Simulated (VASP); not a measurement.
Runs of VASP 6.6.1 on GdO. The structure is that of space group F-43m (No. 216), or close to it. The cells are those of the table. 

```csv
cell,gap on the mesh (eV),pressure (GPa)
"a = 3.740 Å, angles 60.0°, 2 atoms",none,(a)
"a = 3.893 Å, angles 60.0°, 2 atoms",none,-8.1
"a = 3.659 Å, angles 60.0°, 2 atoms",none,6.4
"a = 3.390 Å, angles 60.0°, 2 atoms",none,47.0
```

Alike in all rows: task single point; level PBE; potentials or basis VASP PAW PBE potentials, release 64 (Gd, O); no spin polarisation; k mesh 12 × 12 × 12; cutoff (eV) 600; smearing fermi-dirac 0.03 eV.

Estimate the missing entries.

(a) -0.1.

Caveats: spin-orbit coupling is left out, which moves the levels of the heavy elements; the run has no spin polarisation; semilocal functionals describe open f shells poorly, which spoils levels, moments and volumes; the cell stands under pressure (at least some runs); the cell stands under tension (at least some runs).

A k mesh can miss the band edges, and the runs leave out spin-orbit coupling on Gd.

A gap of «none» marks levels without a gap at the run's occupations.

Cost: 4 timed runs behind this (PBE single point; inputs of 2 atoms) took 87 s to 2.6 min of wall time each, on one MPI rank of Intel Xeon (Emerald Rapids) or Intel Xeon 8481C. Launch command: `mpirun -np 1 vasp_std > vasp.out`. The hosts were shared with other jobs, which can slow a run.
